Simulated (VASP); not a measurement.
Input of a VASP 6.6.1 run:

File INCAR:

```
PREC = Accurate
ENCUT = 520
EDIFF = 1E-7
ISMEAR = -1
SIGMA = 0.03
LREAL = F
LASPH = T
NELM = 60
ALGO = Normal
ISIF = 2
LWAVE = F
LCHARG = T
GGA = PS
LELF = T
LVHAR = T
NBANDS = 34
```

File KPOINTS:

```
regular mesh
0
Gamma
  6 6 6
```

POSCAR

```
MgGaF5
1.0
   -1.7733511766      3.2251454478      3.8379904726
    1.7733511766     -3.2251454478      3.8379904726
    1.7733511766      3.2251454478     -3.8379904726
Mg Ga F
1 1 5
Direct
    0.5000000000      0.5000000000      0.0000000000
    0.0000000000      0.0000000000      0.0000000000
    0.8167166353      0.5000000000      0.3167166353
    0.1832833647      0.5000000000      0.6832833647
    0.2301806516      0.2301806516      0.0000000000
    0.7698193484      0.7698193484      0.0000000000
    0.5000000000      0.0000000000      0.5000000000
```

Potentials or basis: VASP PAW PBE potentials, release 64 (Mg, Ga_d, F).

Run with:

```sh
$ cat potpaw_PBE.64/Mg/POTCAR potpaw_PBE.64/Ga_d/POTCAR potpaw_PBE.64/F/POTCAR > POTCAR
$ mpirun -np 1 vasp_std > vasp.out
```

Task: What does it give for the band gap on the k mesh?

Result: 4.43 eV (least direct gap 4.63 eV).

Task: Estimate the pressure.

Result: -0.1 GPa.

Task: Estimate the largest force.

Result: 0.115 eV/Å.

Forces in eV/Å, atoms in the order of the input:
```
Mg   0.000  0.000  0.000
Ga   0.000  0.000  0.000
F    0.000 -0.050  0.000
F    0.000  0.050  0.000
F    0.000  0.000  0.115
F    0.000  0.000 -0.115
F    0.000  0.000  0.000
```

Caveat: the PAW data sets were made with another functional, which shifts forces and pressure a little. A k mesh can miss the band edges.

Run time: the PBEsol single point behind this (7 atoms in its input) needed 1.8 min of wall time on one MPI rank of AMD EPYC 9R45 (Zen 5). The host was shared, so the time is rough.
